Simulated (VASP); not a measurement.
# Sb in VASP: single point with PBEsol+D3(BJ)

Aim: the single point of Sb with PBEsol+D3(BJ).

Everything below comes from runs of VASP 6.6.1. Logs are shortened: lines on timing, memory, paths and dates and some standing lists are left out, and cuts for length are marked.

## 1. The cell of the first run

The cell holds a sheet with vacuum, 2 atoms: a = 4.000 Å, b = 4.000 Å, c = 27.100 Å, α = 90.00°, β = 90.00°, γ = 120.00°.

## 2. Single point, PBEsol+D3(BJ)

File INCAR:

```
SYSTEM = Sb
PREC = Accurate ; ENCUT = 400
EDIFF = 1E-6 ; ISMEAR = 0
SIGMA = 0.03 ; LREAL = .False.
LASPH = .True. ; NELM = 120
ALGO = Normal ; ISIF = 2
LWAVE = .False. ; LCHARG = .False.
LDIPOL = .True. ; IDIPOL = 3
DIPOL = 0.5 0.5 0.289 ; GGA = PS
IVDW = 12 ; NBANDS = 12
GGA_COMPAT = .False. ; NELMDL = -8
```

File KPOINTS:

```
regular mesh
0
Gamma
  12 12 1
  0 0 0
```

File POSCAR:

```
Sb
1.0
    3.9998856579      0.0000000000      0.0000000000
   -1.9999428290      3.4640025920      0.0000000000
    0.0000000000      0.0000000000     27.1000000030
Sb
2
Direct
    0.3333333333      0.6666666667      0.2583268450
    0.6666666667      0.3333333333      0.3191639299
```

Potentials or basis: VASP PAW PBE potentials, release 64 (Sb).

Run with:

```
$ cat potpaw_PBE.64/Sb/POTCAR > POTCAR
$ mpirun -np 1 vasp_std > vasp.out
```

OUTCAR:

```text
SYSTEM = Sb
   PREC = Accurate
   ENCUT = 400
   EDIFF = 1E-6
   ISMEAR = 0
   LREAL = .False.
   LASPH = .True.
   NELM = 120
   ISIF = 2
   GGA = PS
   IVDW = 12
   NELMDL = -8
 IVDW          = 12

 ion  position               nearest neighbor table
   1  0.333  0.667  0.258-   2 2.84   2 2.84   2 2.84
   2  0.667  0.333  0.319-   1 2.84   1 2.84   1 2.84

  LATTYP: Found a hexagonal cell.
 ALAT       =     3.9998856579
 C/A-ratio  =     6.7751936732

  Lattice vectors:

 A1 = (   3.9998856579,   0.0000000000,   0.0000000000)
 A2 = (  -1.9999428290,   3.4640025920,   0.0000000000)
 A3 = (   0.0000000000,   0.0000000000,  27.1000000030)

Analysis of symmetry for initial positions (statically):
=====================================================================
 Subroutine PRICEL returns:
 Original cell was already a primitive cell.

 Routine SETGRP: Setting up the symmetry group for a
 hexagonal supercell.

 Subroutine GETGRP returns: Found 12 space group operations
 (whereof  6 operations were pure point group operations)
 out of a pool of 24 trial point group operations.

The static configuration has the point symmetry C_3v.
 The point group associated with its full space group is D_3d.

Analysis of symmetry for dynamics (positions and initial velocities):
=====================================================================
 Subroutine PRICEL returns:
 Original cell was already a primitive cell.

 Routine SETGRP: Setting up the symmetry group for a
 hexagonal supercell.

 Subroutine GETGRP returns: Found 12 space group operations
 (whereof  6 operations were pure point group operations)
 out of a pool of 24 trial point group operations.

The dynamic configuration has the point symmetry C_3v.
 The point group associated with its full space group is D_3d.

 Subroutine INISYM returns: Found 12 space group operations
 (whereof  6 operations are pure point group operations),
 and found     1 'primitive' translations

----------------------------------------------------------------------------------------

                                     Primitive cell

  volume of cell :     375.4871

  direct lattice vectors                    reciprocal lattice vectors
     3.999885658  0.000000000  0.000000000     0.250007147  0.144341693  0.000000000
    -1.999942829  3.464002592  0.000000000     0.000000000  0.288683387  0.000000000
     0.000000000  0.000000000 27.100000003     0.000000000  0.000000000  0.036900369

  length of vectors
     3.999885658  3.999885658 27.100000003     0.288683387  0.288683387  0.036900369

  position of ions in fractional coordinates (direct lattice)
     0.333333333  0.666666667  0.258326845
     0.666666667  0.333333333  0.319163930

  ion indices of the primitive-cell ions
   primitive index   ion index
                 1           1
                 2           2

----------------------------------------------------------------------------------------

 KPOINTS: regular mesh

Automatic generation of k-mesh.
 Grid dimensions read from file:
 generate k-points for:   12   12    1

 Generating k-lattice:

  Cartesian coordinates                     Fractional coordinates (reciprocal lattice)
     0.020833929  0.012028474  0.000000000     0.083333333  0.000000000  0.000000000
     0.000000000  0.024056949  0.000000000     0.000000000  0.083333333  0.000000000
     0.000000000  0.000000000  0.036900369     0.000000000  0.000000000  1.000000000

  Length of vectors
     0.024056949  0.024056949  0.036900369

  Shift w.r.t. Gamma in fractional coordinates (k-lattice)
     0.000000000  0.000000000  0.000000000

 Subroutine IBZKPT returns following result:
 ===========================================

 Found     19 irreducible k-points:

 Following reciprocal coordinates:
            Coordinates               Weight
  0.000000  0.000000  0.000000      1.000000
  0.083333  0.000000  0.000000      6.000000
  0.166667  0.000000  0.000000      6.000000
  0.250000 -0.000000  0.000000      6.000000
  0.333333  0.000000  0.000000      6.000000
  0.416667  0.000000  0.000000      6.000000
[... 11 lines left out ...]
  0.333333  0.250000  0.000000     12.000000
  0.333333  0.333333  0.000000      2.000000
   k-points           NKPTS =     19   k-points in BZ     NKDIM =     19   number of bands    NBANDS=     12
   number of dos      NEDOS =    301   number of ions     NIONS =      2
   total plane-waves  NPLWV = 141120
   dimension x,y,z NGX =    28 NGY =   28 NGZ =  180
   dimension x,y,z NGXF=    56 NGYF=   56 NGZF=  360
   ions per type =               2
   NGX,Y,Z   is equivalent  to a cutoff of  11.64, 11.64, 11.04 a.u.
   NGXF,Y,Z  is equivalent  to a cutoff of  23.28, 23.28, 22.08 a.u.
 SYSTEM =  Sb
   PREC   = accura    normal or accurate (medium, high low for compatibility)
   ISTART =      0    job   : 0-new  1-cont  2-samecut
   ICHARG =      2    charge: 1-file 2-atom 10-const
   ISPIN  =      1    spin polarized calculation?
   LNONCOLLINEAR =      F non collinear calculations
   LSORBIT =      F    spin-orbit coupling
   LASPH  =      T    aspherical Exc in radial PAW
   ENCUT  =  400.0 eV  29.40 Ry    5.42 a.u.   6.52  6.52 44.19*2*pi/ulx,y,z
   NELM   =    120;   NELMIN=  2; NELMDL= -8     # of ELM steps
   EDIFF  = 0.1E-05   stopping-criterion for ELM
   LREAL  =      F    real-space projection
[... 7 lines left out ...]
   TEBEG  =    0.0;   TEEND  =   0.0 temperature during run
   PSTRESS=    0.0 pullay stress
   NELECT =      10.0000    total number of electrons
   NUPDOWN=      -1.0000    fix difference up-down
   EMIN   =  10.00;   EMAX   =-10.00  energy-range for DOS
   EFERMI =   0.00;   METHOD = LEGACY
   ISMEAR =     0;   SIGMA  =   0.03  broadening in eV -4-tet -1-fermi 0-gaus
   EFERMI_NEDOS =   21; number of points for ismear=-14 and -15
   IALGO  =     38    algorithm
   IMIX   =      4    mixing-type and parameters
     AMIX     =   0.40;   BMIX     =  1.00
     AMIX_MAG =   1.60;   BMIX_MAG =  1.00
  volume/ion in A,a.u.               =     187.74      1266.96
  Fermi-wavevector in a.u.,A,eV,Ry     =   0.488888  0.923865  3.251955  0.239012
  Thomas-Fermi vector in A             =   1.490935
   LORBIT       =      0    0 simple, 1 ext, 2 COOP (PROOUT), +10 PAW based schemes
   GGA     = PS    functional components
   LHFCALC =     F    Hartree Fock is set to
   AEXX    =    0.0000 exact exchange contribution
   IVDW    =    12    specifies the selected vdW correction
   LEPSILON=     F    determine dielectric tensor
   LRPA    =     F    only Hartree local field effects (RPA)
 non-spin polarized calculation
 Gauss-broadening in eV      SIGMA  =   0.03
  energy-cutoff  :      400.00
  volume of cell :      375.49
 maximum number of plane-waves:      6941
 NGX is ok and might be reduce to    28

 dipolmoment           0.000000      0.000000      0.000000 electrons x Angstroem

 number of electron      10.0000000 magnetization

 dipolmoment           0.000000      0.000000     -0.000000 electrons x Angstroem

 Free energy of the ion-electron system (eV)
  ---------------------------------------------------
  ext. energy  EPLUGINS =         0.00000000
  ---------------------------------------------------
  free energy    TOTEN  =        -8.72978394 eV

  energy without entropy =       -8.72978394  energy(sigma->0) =       -8.72978394

 E-fermi :  -2.7094     XC(G=0):  -2.0429

 val. band max:       -2.8552828123   @ k =   0.0000   0.0000   0.0000
 cond. band min:      -1.8161094205   @ k =   0.3333   0.0000   0.0000
 fundamental gap:      1.0391733918
 Fermi energy:        -2.7093651686

 k-point     1 :       0.0000    0.0000    0.0000
  band No.  band energies     occupation
      1     -14.7284      2.00000
      2      -9.4709      2.00000
      3      -3.8320      2.00000
      4      -2.8553      2.00000
      5      -2.8553      2.00000
      6      -1.1338      0.00000
      7      -0.0300      0.00000
      8      -0.0300      0.00000
      9       1.3078      0.00000
     10       1.5967      0.00000
     11       2.0010      0.00000
     12       2.2695      0.00000

 k-point     2 :       0.0833    0.0000    0.0000
  band No.  band energies     occupation
      1     -14.6478      2.00000
      2      -9.4520      2.00000
      3      -3.7878      2.00000
      4      -3.6650      2.00000
      5      -3.0507      2.00000
      6      -0.6743      0.00000
      7      -0.0899      0.00000
      8       0.1531      0.00000
      9       1.4249      0.00000
     10       1.6831      0.00000
     11       2.0862      0.00000
     12       2.3597      0.00000

 k-point     3 :       0.1667    0.0000    0.0000
  band No.  band energies     occupation
      1     -14.4083      2.00000
      2      -9.4309      2.00000
      3      -4.8798      2.00000
      4      -3.6857      2.00000
      5      -3.4772      2.00000
      6      -1.1508      0.00000
      7       0.4907      0.00000
      8       0.5565      0.00000
      9       1.6866      0.00000
     10       1.9497      0.00000
     11       2.3352      0.00000
     12       2.6142      0.00000

 k-point     4 :       0.2500   -0.0000    0.0000
  band No.  band energies     occupation
      1     -14.0185      2.00000
      2      -9.5332      2.00000
      3      -5.8490      2.00000
      4      -3.9232      2.00000
      5      -3.6562      2.00000
      6      -1.6855      0.00000
      7       0.5689      0.00000
      8       0.6991      0.00000
      9       1.9219      0.00000
     10       2.3507      0.00000
     11       2.7415      0.00000
     12       3.0033      0.00000

 k-point     5 :       0.3333    0.0000    0.0000
  band No.  band energies     occupation
      1     -13.5012      2.00000
      2      -9.9316      2.00000
      3      -6.3058      2.00000
      4      -4.2838      2.00000
      5      -3.9235      2.00000
      6      -1.8161      0.00000
      7       0.0494      0.00000
      8       0.7333      0.00000
      9       2.4058      0.00000
     10       2.5581      0.00000
     11       3.1936      0.00000
     12       3.5282      0.00000
[... 153 lines left out ...]
      1     -12.3507      2.00000
      2     -11.0377      2.00000
      3      -6.3651      2.00000
      4      -5.2666      2.00000
      5      -4.6283      2.00000
      6      -1.1001      0.00000
      7       0.0477      0.00000
      8       0.2514      0.00000
      9       2.4363      0.00000
     10       4.2669      0.00000
     11       4.4722      0.00000
     12       4.5775      0.00000

 k-point    17 :       0.2500    0.2500    0.0000
  band No.  band energies     occupation
      1     -12.7320      2.00000
      2     -10.5722      2.00000
      3      -6.2795      2.00000
      4      -5.7503      2.00000
      5      -4.1503      2.00000
      6      -1.1375      0.00000
      7      -0.3098      0.00000
      8       1.0765      0.00000
      9       3.2579      0.00000
     10       3.4466      0.00000
     11       3.9064      0.00000
     12       3.9102      0.00000

 k-point    18 :       0.3333    0.2500    0.0000
  band No.  band energies     occupation
      1     -12.1765      2.00000
      2     -11.1201      2.00000
      3      -6.6431      2.00000
      4      -5.3421      2.00000
      5      -4.5785      2.00000
      6      -1.4944      0.00000
      7       0.1893      0.00000
      8       0.7936      0.00000
      9       3.3659      0.00000
     10       3.8726      0.00000
     11       4.2611      0.00000
     12       4.7326      0.00000

 k-point    19 :       0.3333    0.3333    0.0000
  band No.  band energies     occupation
      1     -11.6323      2.00000
      2     -11.6323      2.00000
      3      -6.8394      2.00000
      4      -4.9457      2.00000
      5      -4.9457      2.00000
      6      -1.7256      0.00000
      7       0.6124      0.00000
      8       0.6124      0.00000
      9       3.6145      0.00000
     10       4.5783      0.00000
     11       4.5783      0.00000
     12       4.9601      0.00000

------------------------ aborting loop because EDIFF is reached ----------------------------------------

 vacuum level on the upper side and lower side of the slab       (xc-potential included)        -0.006        -0.006

 Edisp (eV)   -0.40394

 E8    (eV) :    -0.2870

  FORCE on cell =-STRESS in cart. coord.  units (eV):
  Direction    XX          YY          ZZ          XY          YZ          ZX
  --------------------------------------------------------------------------------------
  -------------------------------------------------------------------------------------
  Total       0.08239     0.08239     0.19414    -0.00000    -0.00000    -0.00000
  in kB       0.35156     0.35156     0.82840    -0.00000    -0.00000    -0.00000
  external pressure =        0.51 kB  Pullay stress =        0.00 kB

 VOLUME and BASIS-vectors are now :
 -----------------------------------------------------------------------------
  energy-cutoff  :      400.00
  volume of cell :      375.49
      direct lattice vectors                 reciprocal lattice vectors
     3.999885658  0.000000000  0.000000000     0.250007147  0.144341693  0.000000000
    -1.999942829  3.464002592  0.000000000     0.000000000  0.288683387  0.000000000
     0.000000000  0.000000000 27.100000003     0.000000000  0.000000000  0.036900369

 POSITION                                       TOTAL-FORCE (eV/Angst)
 -----------------------------------------------------------------------------------
     -0.00000      2.30934      7.00066         0.000000      0.000000     -0.121653
      1.99994      1.15467      8.64934        -0.000000      0.000000      0.121653
 -----------------------------------------------------------------------------------
    total drift:                               -0.000000      0.000000     -0.000003

  FREE ENERGIE OF THE ION-ELECTRON SYSTEM (eV)
  ---------------------------------------------------
  free  energy   TOTEN  =        -9.1337273145 eV

  energy  without entropy=       -9.1337273145  energy(sigma->0) =       -9.13372731

 vacuum level on the upper side and lower side of the slab         1.808         1.808
```

Run time: 72 s. Hardware: 1 thread of Intel Xeon 8481C, shared host; peak memory 0.37 GiB.

What came out:

```yaml
Free_energy: -9.1337 eV
Largest_force: 0.122 eV/Å
Band_gap_on_the_k_mesh: 1.04 eV (least direct gap 1.72 eV)
Dispersion_energy_per_atom: -0.202 eV
```

Forces in eV/Å, atoms in the order of the input:
```
Sb   0.000  0.000 -0.122
Sb   0.000  0.000  0.122
```

Caveat: the PAW data sets were made with another functional, which shifts forces and pressure a little; spin-orbit coupling is left out, which moves the levels of the heavy elements.
